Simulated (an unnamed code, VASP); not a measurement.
**Two plane-wave programs on Be3Zn2Se5**

Contents of INCAR:

```
ALGO     = Normal         # electronic algorithm
EDIFF    = 1E-6           # SCF threshold, eV
EDIFFG   = -0.025         # ionic threshold
ENCUT    = 600            # plane-wave cutoff, eV
GGA      = PE             # functional
IBRION   = 2              # ionic algorithm
ISIF     = 3              # what is computed and relaxed
ISMEAR   = 0              # smearing method
LASPH    = True           # aspherical terms in the spheres
LCHARG   = False          # write CHGCAR
LREAL    = False          # projectors in reciprocal space
LWAVE    = False          # write WAVECAR
NELM     = 80             # most SCF steps
NSW      = 80             # ionic steps
PREC     = Accurate       # precision mode
SIGMA    = 0.1            # smearing width, eV
```

The input KPOINTS:

```
k-points
0
Gamma
  4 4 4
```

File POSCAR:

```
Be3Zn2Se5
1.0
    0.0801573409     -3.8493598696      0.0044968971
    3.8816204429     -0.0801573409      0.0673962220
   -1.7390624951      1.9486231545     13.7880755943
Be Zn Se
3 2 5
Direct
    0.4913729379      0.5022489475      0.9945481737
    0.7058881100      0.6913172884      0.4090797804
    0.2850059048      0.3138346802      0.5938763328
    0.8952210394      0.8950145681      0.7958845026
    0.0817006344      0.1005218790      0.2036003456
    0.4571975912      0.9407753346      0.9104064040
    0.0440509506      0.5439489707      0.0896867765
    0.6813832195      0.1673714213      0.3135266261
    0.2557567553      0.7518007791      0.5072537218
    0.8524228570      0.3431661312      0.6821373365
```

Input for the unnamed code:

```yaml
crystal:
  lattice:
    - [0.0801573409, -3.8493598696, 0.0044968971]
    - [3.8816204429, -0.0801573409, 0.067396222]
    - [-1.7390624951, 1.9486231545, 13.7880755943]
  atoms:
    - { symbol: Be, position: [0.4913729379, 0.5022489475, 0.9945481737] }
    - { symbol: Be, position: [0.70588811, 0.6913172884, 0.4090797804] }
    - { symbol: Be, position: [0.2850059048, 0.3138346802, 0.5938763328] }
    - { symbol: Zn, position: [0.8952210394, 0.8950145681, 0.7958845026] }
    - { symbol: Zn, position: [0.0817006344, 0.100521879, 0.2036003456] }
    - { symbol: Se, position: [0.4571975912, 0.9407753346, 0.910406404] }
    - { symbol: Se, position: [0.0440509506, 0.5439489707, 0.0896867765] }
    - { symbol: Se, position: [0.6813832195, 0.1673714213, 0.3135266261] }
    - { symbol: Se, position: [0.2557567553, 0.7518007791, 0.5072537218] }
    - { symbol: Se, position: [0.852422857, 0.3431661312, 0.6821373365] }
basis:
  ecutwfc: 420
kpoints:
  mp_grid: { grid: [4, 4, 4] }
hamiltonian:
  xc: pbe
scf:
  occupations: { method: gaussian, width: 0.1 }
  lower_state_search: "off"
output:
  forces: true
  stress: true
  eigenvalues: true
relax:
  adjacent_minimum: "off"
  f_tol: 0.025
  max_steps: 60
  cell: { stress_tol: 0.25 }
```

Change from the starting cell: cell x1, atoms moved at random (sigma 0.05 Å) and cell strained at random (1.5 %), then relaxed without symmetry.

Alike in both runs: task relaxation of cell and atoms; functional PBE; k mesh 4 × 4 × 4; occupations gaussian, width 0.1 eV; no spin polarisation.

```csv
,VASP,unnamed code
version,VASP 6.6.1,unnamed code
potentials or method,"VASP PAW PBE potentials, release 64 (Be, Zn, Se)","scalar-relativistic, plane waves, PAW"
plane-wave cutoff (eV),600,420
valence electrons in the cell,60,110
```

```tsv
	VASP	unnamed code	unnamed code less VASP
gap on the k mesh at the Fermi level, each at its own relaxed structure (eV)	2.45	2.47	+0.017
relaxed volume (Å³/atom)	19.79	19.70	-0.089
relaxed length of the cell vector where the two differ most in proportion (Å)	3.817	3.810	-0.0071
```

VASP's potentials hold 60 valence electrons a cell and the unnamed code's 110, so a difference there can come from the potentials and not from the codes.

Run times:

- unnamed code: 36 s of wall time on 4 threads of an Intel Xeon 6975P-C (Granite Rapids), started by `dft run input.yaml --threads 4 --pin off --max-ram 8192MiB --backend cpu --events-out ev --progress --plain --runs-dir out`.

Each time is that of a single run on a host shared with other jobs, which can slow it. The unnamed code's time covers its whole relaxation, of 4 steps. The unnamed code was a development build.
